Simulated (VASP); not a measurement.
Input of a VASP 6.6.1 run:

The input INCAR:

```
SYSTEM = MgSe
PREC = Accurate ; ENCUT = 600
EDIFF = 1E-6 ; ISMEAR = 0
SIGMA = 0.01 ; LREAL = .False.
LASPH = .True. ; NELM = 120
ALGO = Normal ; ISIF = 2
LWAVE = .False. ; LCHARG = .False.
NBANDS = 11 ; GGA_COMPAT = .False.
```

File KPOINTS:

```
Automatic mesh
0
Gamma
  6 6 6
  0 0 0
```

POSCAR

```
MgSe
1.0
    0.0000000000      2.9064104941      2.9064104941
    2.9064104941      0.0000000000      2.9064104941
    2.9064104941      2.9064104941      0.0000000000
Mg Se
1 1
Direct
    0.0000000000      0.0000000000      0.0000000000
    0.2500000000      0.2500000000      0.2500000000
```

Potentials or basis: VASP PAW LDA potentials, release 64 (Mg, Se).

Command:

```sh
$ cat potpaw_LDA.64/Mg/POTCAR potpaw_LDA.64/Se/POTCAR > POTCAR
$ mpirun -np 1 vasp_std > vasp.out
```

(1) What does it give for the band gap on the k mesh?

(2) What does it give for the pressure?

## Answers

(1) 2.70 eV, direct.

(2) 1.5 GPa.

Cost: the LDA single point behind this (2 atoms in its input) took 12 s of wall time on one MPI rank of AMD EPYC 7R43 (Zen 3). The host was shared with other jobs.
